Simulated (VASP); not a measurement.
K3Pd: single point with LDA

K3Pd:

```
K Pd
1.0
     5.35271    0.00000    0.00000
     0.00000    5.35271    0.00000
     0.00000    0.00000    5.35271
K Pd
3 1
Direct
  0.50000 0.50000 0.00000
  0.50000 0.00000 0.50000
  0.00000 0.50000 0.50000
  0.00000 0.00000 0.00000
```

| Property | Result |
| --- | --- |
| Program | VASP 6.6.1 |
| Task | single point |
| Functional | LDA |
| Potentials or basis | VASP PAW LDA potentials, release 64 (K_sv, Pd) |
| Cutoff | 500 eV |
| k mesh | 4 × 4 × 4 |
| Occupations | fermi-dirac, width 0.1 eV |
| Spin | no spin polarisation |

The pressure is -1.4 GPa and the band gap on the k mesh is zero (an odd number of electrons rules out a gap without spin polarisation).

Levels at points of the mesh, in eV from the Fermi level:
```csv
k point,band 16,band 17,band 18,band 19,band 20,band 21
"(0.00, 0.00, 0.00)",-1.21,-1.21,-1.21,0.17,2.81,2.81
"(0.50, 0.00, 0.00)",-1.17,-1.17,-1.08,-0.96,1.46,2.38
"(0.50, 0.50, 0.00)",-1.17,-1.04,-0.80,0.24,0.24,0.63
"(0.50, 0.50, 0.50)",-1.06,-1.06,-0.80,1.60,1.60,1.60
```

Run time: 28 s on 1 thread of Intel(R) Xeon(R) Processor (Emerald Rapids), with other jobs on the host, peak memory 0.21 GiB.
